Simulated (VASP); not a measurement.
# Mg: single point with PBEsol

Mg:

```
Mg
1.0
    -1.94950    1.94950    1.90180
     1.94950   -1.94950    1.90180
     1.94950    1.94950   -1.90180
Mg
1
Direct
  0.00000 0.00000 0.00000
```

| Property | Result |
| --- | --- |
| Program | VASP 6.6.1 |
| Task | single point |
| Functional | PBEsol |
| Potentials or basis | VASP PAW PBE potentials, release 64 (Mg) |
| Cutoff | 520 eV |
| k mesh | 18 × 18 × 18 |
| Occupations | gaussian, width 0.15 eV |
| Spin | no spin polarisation |

The pressure is -5.5 GPa and the band gap on the k mesh is zero (bands 1 and 2 overlap by 4.15 eV).

Stress tensor (GPa, compression positive):
```
-5.49  0.00  0.00
 0.00 -5.49  0.00
 0.00  0.00 -5.64
```

Levels at points of the mesh, in eV from the Fermi level:
| k point | band 1 | band 2 | band 3 | band 4 | band 5 |
| --- | --- | --- | --- | --- | --- |
| (0.00, 0.00, 0.00) | -6.02 | 11.26 | 11.68 | 11.68 | 12.20 |
| (0.50, 0.00, 0.00) | -1.13 | -0.92 | 7.58 | 7.70 | 8.61 |
| (0.50, 0.50, 0.00) | -1.22 | -1.08 | 7.92 | 8.07 | 9.03 |
| (0.50, 0.50, 0.50) | 3.08 | 3.08 | 3.56 | 3.80 | 3.96 |

Run time: 100 s on 1 thread of Intel(R) Xeon(R) Platinum 8259CL CPU @ 2.50GHz (Skylake/Cascade Lake) (shared host), peak memory 0.23 GiB.

Caveat: the cell stands under tension; the PAW data sets were made with another functional, which shifts forces and pressure a little.
